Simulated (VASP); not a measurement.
H2: relaxation of the atoms with PBE

The system is H2, in a box.

```xyz
2
Lattice="10.0000 0.0000 0.0000 0.0000 10.3000 0.0000 0.0000 0.0000 10.6000" Properties=species:S:1:pos:R:3 pbc="T T T"
H     5.0000    5.0000    4.6250
H     5.0000    5.0000    5.3750
```

| Item | Value |
| --- | --- |
| Program | VASP 6.6.1 |
| Task | relaxation of the atoms |
| Functional | PBE |
| Potentials or basis | VASP PAW PBE potentials, release 64 (H) |
| Cutoff | 450 eV |
| k mesh | 1 × 1 × 1 |
| Occupations | gaussian, width 0.01 eV |
| Spin | no spin polarisation |
| Dipole correction | no |
| Further INCAR settings | ALGO = Normal; EDIFF = 1e-07; NELMDL = -8; IBRION = 2; EDIFFG = -0.002; NSW = 80 |

| Item | Value |
| --- | --- |
| Energy gained by relaxing | 0.0 meV/atom |
| Ionic steps | 3 |
| Gap between the frontier levels | 10.15 eV |

Final structure:
```
H
1.0
    10.00000    0.00000    0.00000
     0.00000   10.30000    0.00000
     0.00000    0.00000   10.60000
H
2
Direct
  0.50000 0.48544 0.43631
  0.50000 0.48544 0.50709
```

Levels at points of the mesh, in eV from the valence-band top:
```
           k point  band 1  band 2  band 3  band 4  band 5
(0.00, 0.00, 0.00)    0.00   10.15   10.64   11.22   11.27
```

Run time: 73 s on 1 thread of Intel Xeon 8481C (shared host), peak memory 0.76 GiB.
